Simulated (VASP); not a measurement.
# Sb (P2_1/m) in VASP: further runs

Sb is run at these levels: PBEsol; tasks: single point.

All numbers are computed with VASP 6.6.1; they aren't measurements. Logs are shortened: lines on timing, memory, paths and dates and some standing lists are left out, and cuts for length are marked.

### 1 The cell of the first run

Symmetry: P2_1/m, No. 11, monoclinic system. Conventional cell: a = 3.122 Å, b = 4.348 Å, c = 4.406 Å, α = 90.00°, β = 90.51°, γ = 90.00°. Within 4.0 Å of Sb (site symmetry m) lie 6 Sb at 3.04 to 3.15 Å.

### 2 Single point, PBEsol

The input, INCAR:

```
SYSTEM = Sb
  PREC = Accurate
  ENCUT = 500
  EDIFF = 1E-6
  ISMEAR = -1
  SIGMA = 0.1
  LREAL = .False.
  LASPH = .True.
  NELM = 120
  ALGO = Normal
  ISIF = 2
  LWAVE = .False.
  LCHARG = .True.
  GGA = PS
  LELF = .True.
  LVHAR = .True.
  NBANDS = 12
  GGA_COMPAT = .False.
```

The input, KPOINTS:

```
Automatic mesh
0
Gamma
  7 5 5
  0 0 0
```

The input, POSCAR:

```
Sb
1.0
    3.1224020000      0.0000000000      0.0000000000
    0.0000000000      4.3475180000      0.0000000000
   -0.0389150000      0.0000000000      4.4058520000
Sb
2
Direct
    0.9886110000      0.7500000000      0.7588340000
    0.0113890000      0.2500000000      0.2411660000
```

Potentials or basis: VASP PAW PBE potentials, release 64 (Sb).

Command:

```bash
> cat potpaw_PBE.64/Sb/POTCAR > POTCAR
> mpirun -np 1 vasp_std > vasp.out
```

OUTCAR:

```text
SYSTEM = Sb
   PREC = Accurate
   ENCUT = 500
   EDIFF = 1E-6
   ISMEAR = -1
   LREAL = .False.
   LASPH = .True.
   NELM = 120
   ISIF = 2
   GGA = PS

 ion  position               nearest neighbor table
   1  0.989  0.750  0.759-   2 3.04   2 3.04   2 3.15   2 3.15
   2  0.011  0.250  0.241-   1 3.04   1 3.04   1 3.15   1 3.15

  LATTYP: Found a simple monoclinic cell.
 ALAT       =     3.1224020000
 B/A-ratio  =     1.3923633152
 C/A-ratio  =     1.4111007668
 COS(beta)  =    -0.0088322263

  Lattice vectors:

 A1 = (   3.1224020000,   0.0000000000,   0.0000000000)
 A2 = (   0.0000000000,   4.3475180000,   0.0000000000)
 A3 = (  -0.0389150000,   0.0000000000,   4.4058520000)

Analysis of symmetry for initial positions (statically):
=====================================================================
 Subroutine PRICEL returns:
 Original cell was already a primitive cell.

 Routine SETGRP: Setting up the symmetry group for a
 simple monoclinic supercell.

 Subroutine GETGRP returns: Found  4 space group operations
 (whereof  2 operations were pure point group operations)
 out of a pool of  4 trial point group operations.

The static configuration has the point symmetry S_2 .
 The point group associated with its full space group is C_2h.

Analysis of symmetry for dynamics (positions and initial velocities):
=====================================================================
 Subroutine PRICEL returns:
 Original cell was already a primitive cell.

 Routine SETGRP: Setting up the symmetry group for a
 simple monoclinic supercell.

 Subroutine GETGRP returns: Found  4 space group operations
 (whereof  2 operations were pure point group operations)
 out of a pool of  4 trial point group operations.

The dynamic configuration has the point symmetry S_2 .
 The point group associated with its full space group is C_2h.

 Subroutine INISYM returns: Found  4 space group operations
 (whereof  2 operations are pure point group operations),
 and found     1 'primitive' translations

----------------------------------------------------------------------------------------

                                     Primitive cell

  volume of cell :      59.8081

  direct lattice vectors                    reciprocal lattice vectors
     3.122402000  0.000000000  0.000000000     0.320266257  0.000000000  0.002828774
     0.000000000  4.347518000  0.000000000     0.000000000  0.230016299  0.000000000
    -0.038915000  0.000000000  4.405852000     0.000000000  0.000000000  0.226970856

  length of vectors
     3.122402000  4.347518000  4.406023856     0.320278749  0.230016299  0.226970856

  position of ions in fractional coordinates (direct lattice)
     0.988611000  0.750000000  0.758834000
     0.011389000  0.250000000  0.241166000

  ion indices of the primitive-cell ions
   primitive index   ion index
                 1           1
                 2           2

----------------------------------------------------------------------------------------

 KPOINTS: Automatic mesh

Automatic generation of k-mesh.
 Grid dimensions read from file:
 generate k-points for:    7    5    5

 Generating k-lattice:

  Cartesian coordinates                     Fractional coordinates (reciprocal lattice)
     0.045752322  0.000000000  0.000404111     0.142857143  0.000000000  0.000000000
     0.000000000  0.046003260  0.000000000     0.000000000  0.200000000  0.000000000
     0.000000000  0.000000000  0.045394171     0.000000000  0.000000000  0.200000000

  Length of vectors
     0.045754107  0.046003260  0.045394171

  Shift w.r.t. Gamma in fractional coordinates (k-lattice)
     0.000000000  0.000000000  0.000000000

 Subroutine IBZKPT returns following result:
 ===========================================

 Found     54 irreducible k-points:

 Following reciprocal coordinates:
            Coordinates               Weight
  0.000000  0.000000  0.000000      1.000000
  0.142857  0.000000  0.000000      2.000000
  0.285714  0.000000  0.000000      2.000000
  0.428571  0.000000 -0.000000      2.000000
  0.000000  0.200000  0.000000      2.000000
  0.142857  0.200000  0.000000      4.000000
[... 16 lines left out ...]
  0.428571  0.200000  0.200000      4.000000
 -0.428571  0.200000  0.200000      4.000000
 [... further k-points ...]
   k-points           NKPTS =     54   k-points in BZ     NKDIM =     54   number of bands    NBANDS=     12
   number of dos      NEDOS =    301   number of ions     NIONS =      2
   total plane-waves  NPLWV =  24576
   dimension x,y,z NGX =    24 NGY =   32 NGZ =   32
   dimension x,y,z NGXF=    48 NGYF=   64 NGZF=   64
   ions per type =               2
   NGX,Y,Z   is equivalent  to a cutoff of  12.78, 12.24, 12.07 a.u.
   NGXF,Y,Z  is equivalent  to a cutoff of  25.56, 24.47, 24.15 a.u.
 SYSTEM =  Sb
   PREC   = accura    normal or accurate (medium, high low for compatibility)
   ISTART =      0    job   : 0-new  1-cont  2-samecut
   ICHARG =      2    charge: 1-file 2-atom 10-const
   ISPIN  =      1    spin polarized calculation?
   LNONCOLLINEAR =      F non collinear calculations
   LSORBIT =      F    spin-orbit coupling
   LASPH  =      T    aspherical Exc in radial PAW
   ENCUT  =  500.0 eV  36.75 Ry    6.06 a.u.   5.69  7.93  8.03*2*pi/ulx,y,z
   NELM   =    120;   NELMIN=  2; NELMDL= -5     # of ELM steps
   EDIFF  = 0.1E-05   stopping-criterion for ELM
   LREAL  =      F    real-space projection
   EDIFFG = 0.1E-04   stopping-criterion for IOM
   NSW    =      0    number of steps for IOM
   IBRION =     -1    ionic relax: 0-MD 1-quasi-New 2-CG
   NFREE  =      0    steps in history (QN), initial steepest desc. (CG)
   ISIF   =      2    stress and relaxation
   ISYM   =      2    0-nonsym 1-usesym 2-fastsym
   POTIM  = 0.5000    time-step for ionic-motion
   TEBEG  =    0.0;   TEEND  =   0.0 temperature during run
   PSTRESS=    0.0 pullay stress
   NELECT =      10.0000    total number of electrons
   NUPDOWN=      -1.0000    fix difference up-down
   EMIN   =  10.00;   EMAX   =-10.00  energy-range for DOS
   EFERMI =   0.00;   METHOD = LEGACY
   ISMEAR =    -1;   SIGMA  =   0.10  broadening in eV -4-tet -1-fermi 0-gaus
   EFERMI_NEDOS =   21; number of points for ismear=-14 and -15
   IALGO  =     38    algorithm
   IMIX   =      4    mixing-type and parameters
     AMIX     =   0.40;   BMIX     =  1.00
     AMIX_MAG =   1.60;   BMIX_MAG =  1.00
  volume/ion in A,a.u.               =      29.90       201.80
  Fermi-wavevector in a.u.,A,eV,Ry     =   0.901893  1.704330 11.067117  0.813410
  Thomas-Fermi vector in A             =   2.025029
   LORBIT       =      0    0 simple, 1 ext, 2 COOP (PROOUT), +10 PAW based schemes
   GGA     = PS    functional components
   LHFCALC =     F    Hartree Fock is set to
   AEXX    =    0.0000 exact exchange contribution
   IVDW    =     0    specifies the selected vdW correction
   LEPSILON=     F    determine dielectric tensor
   LRPA    =     F    only Hartree local field effects (RPA)
 non-spin polarized calculation
  energy-cutoff  :      500.00
  volume of cell :       59.81
 maximum number of plane-waves:      1541
   NGX = 11   NGY = 15   NGZ = 17

 number of electron      10.0000000 magnetization

 number of electron       9.9999999 magnetization

 Free energy of the ion-electron system (eV)
  ---------------------------------------------------
  ext. energy  EPLUGINS =         0.00000000
  ---------------------------------------------------
  free energy    TOTEN  =        -9.08103707 eV

  energy without entropy =       -9.04600902  energy(sigma->0) =       -9.06352305

 E-fermi :   6.8423     XC(G=0):  -9.7386

 val. band max:        6.8372764128   @ k =   0.2857   0.4000   0.0000
 cond. band min:       6.8450851733   @ k =   0.1429   0.4000   0.0000
 fundamental gap:      0.0078087605
 Fermi energy:         6.8423179349

 k-point     1 :       0.0000    0.0000    0.0000
  band No.  band energies     occupation
      1      -5.4300      2.00000
      2      -0.3551      2.00000
      3       3.3820      2.00000
      4       3.5135      2.00000
      5       9.0242      0.00000
      6      10.0548      0.00000
      7      10.2737      0.00000
      8      10.4035      0.00000
      9      13.6778      0.00000
     10      13.9717      0.00000
     11      14.2809      0.00000
     12      15.1193      0.00000

 k-point     2 :       0.1429    0.0000    0.0000
  band No.  band energies     occupation
      1      -5.1427      2.00000
      2      -0.0548      2.00000
      3       3.6476      2.00000
      4       3.7790      2.00000
      5       7.4458      0.00478
      6       9.3004      0.00000
      7      10.5516      0.00000
      8      10.6798      0.00000
      9      11.9121      0.00000
     10      14.2023      0.00000
     11      14.9286      0.00000
     12      16.7030      0.00000

 k-point     3 :       0.2857    0.0000    0.0000
  band No.  band energies     occupation
      1      -4.3286      2.00000
      2       0.8264      2.00000
      3       4.1258      2.00000
      4       4.3626      2.00000
      5       4.4850      2.00000
      6       8.5782      0.00000
      7      10.1076      0.00000
      8      11.2829      0.00000
      9      11.4175      0.00000
     10      13.8497      0.00000
     11      14.0018      0.00000
     12      14.8739      0.00000
[... 286 lines left out ...]
 k-point    23 :       0.4286    0.2000    0.2000
  band No.  band energies     occupation
      1      -2.7211      2.00000
      2       0.5838      2.00000
      3       2.3201      2.00000
      4       4.3053      2.00000
      5       5.0415      2.00000
      6       7.9460      0.00003
      7       8.3021      0.00000
      8      10.5726      0.00000
      9      12.6596      0.00000
     10      13.4618      0.00000
     11      13.5532      0.00000
     12      14.0090      0.00000

 k-point    24 :      -0.4286    0.2000    0.2000
  band No.  band energies     occupation
      1      -2.7323      2.00000
      2       0.6038      2.00000
      3       2.3381      2.00000
      4       4.3146      2.00000
      5       5.0123      2.00000
      6       7.9395      0.00003
      7       8.3170      0.00000
      8      10.5553      0.00000
      9      12.6235      0.00000
     10      13.4374      0.00000
     11      13.4764      0.00000
     12      14.0749      0.00000

 [... further k-points ...]

------------------------ aborting loop because EDIFF is reached ----------------------------------------

  FORCE on cell =-STRESS in cart. coord.  units (eV):
  Direction    XX          YY          ZZ          XY          YZ          ZX
  --------------------------------------------------------------------------------------
  -------------------------------------------------------------------------------------
  Total       -1.0475057     -0.6312464     -0.7377829      0.0000000      0.0000000      0.0219633
  in kB      -28.0612409    -16.9102248    -19.7641908      0.0000000      0.0000000      0.5883657
  external PRESSURE =     -21.5785521 kB  Pullay stress =       0.0000000 kB

 VOLUME and BASIS-vectors are now :
 -----------------------------------------------------------------------------
  energy-cutoff  :      500.00
  volume of cell :       59.81
      direct lattice vectors                 reciprocal lattice vectors
     3.122402000  0.000000000  0.000000000     0.320266257  0.000000000  0.002828774
     0.000000000  4.347518000  0.000000000     0.000000000  0.230016299  0.000000000
    -0.038915000  0.000000000  4.405852000     0.000000000  0.000000000  0.226970856

 POSITION                                       TOTAL-FORCE (eV/Angst)
 -----------------------------------------------------------------------------------
      3.05731      3.26064      3.34331         0.033315      0.000000     -0.097641
      0.02618      1.08688      1.06254        -0.033315      0.000000      0.097641
 -----------------------------------------------------------------------------------
    total drift:                               -0.000000      0.000000      0.000000

  FREE ENERGIE OF THE ION-ELECTRON SYSTEM (eV)
  ---------------------------------------------------
  free  energy   TOTEN  =        -9.0810370693 eV

  energy  without entropy=       -9.0460090235  energy(sigma->0) =       -9.06352305
```

Run time: 20 s. Hardware: 1 thread of Intel Xeon 8481C, shared host; peak memory 0.18 GiB.

What came out:

| Item | Value |
| --- | --- |
| Free energy | -9.0810 eV |
| Pressure | -2.2 GPa |
| Largest force | 0.103 eV/Å |
| Band gap on the k mesh | zero (bands 5 and 6 overlap by 6.78 eV) |

Forces on the atoms (eV/Å):
```
Sb   0.033  0.000 -0.098
Sb  -0.033  0.000  0.098
```

Caveat: the PAW data sets were made with another functional, which shifts forces and pressure a little; spin-orbit coupling is left out, which moves the levels of the heavy elements.

### 3 Single point, PBEsol

This run uses another cell than the first one, of 29.31 Å³/atom.

The input, INCAR:

```
PREC = Accurate
ENCUT = 500
EDIFF = 1E-6
ISMEAR = -1
SIGMA = 0.1
LREAL = False
LASPH = True
NELM = 120
ALGO = Normal
ISIF = 2
LWAVE = False
LCHARG = True
GGA = PS
LELF = True
LVHAR = True
NBANDS = 12
GGA_COMPAT = False
```

The input, KPOINTS:

```
regular mesh
0
Gamma
  7 5 5
```

The input, POSCAR:

```
Sb
1.0
    3.1014456505      0.0000000000      0.0000000000
    0.0000000000      4.3183391477      0.0000000000
   -0.0386538176      0.0000000000      4.3762816325
Sb
2
Direct
    0.9886110000      0.7500000000      0.7588340000
    0.0113890000      0.2500000000      0.2411660000
```

Potentials or basis: VASP PAW PBE potentials, release 64 (Sb).

Command:

```bash
> cat potpaw_PBE.64/Sb/POTCAR > POTCAR
> mpirun -np 1 vasp_std > vasp.out
```

Wall time 20 s (1 thread of Intel Xeon 8481C, shared host); peak memory 0.17 GiB.

The run converged. Its results:

```yaml
Free_energy: -9.0930 eV
Pressure: -1.0 GPa
Largest_force: 0.137 eV/Å
Band_gap_on_the_k_mesh: zero (bands 5 and 6 overlap by 6.92 eV)
```

Forces on the atoms (eV/Å):
```
Sb   0.032  0.000 -0.133
Sb  -0.032  0.000  0.133
```

Stress tensor (GPa, compression positive):
```
-1.79  0.00  0.06
 0.00 -0.50  0.00
 0.06  0.00 -0.79
```

Levels at points of the mesh, in eV from the Fermi level:
| k point | band 2 | band 3 | band 4 | band 5 | band 6 | band 7 | band 8 | band 9 |
| --- | --- | --- | --- | --- | --- | --- | --- | --- |
| (0.00, 0.00, 0.00) | -7.18 | -3.55 | -3.41 | 2.12 | 3.26 | 3.49 | 3.61 | 6.90 |

Caveat: the PAW data sets were made with another functional, which shifts forces and pressure a little; spin-orbit coupling is left out, which moves the levels of the heavy elements.

The gap in the log of VASP goes by the Fermi energy; the results here count the filled bands.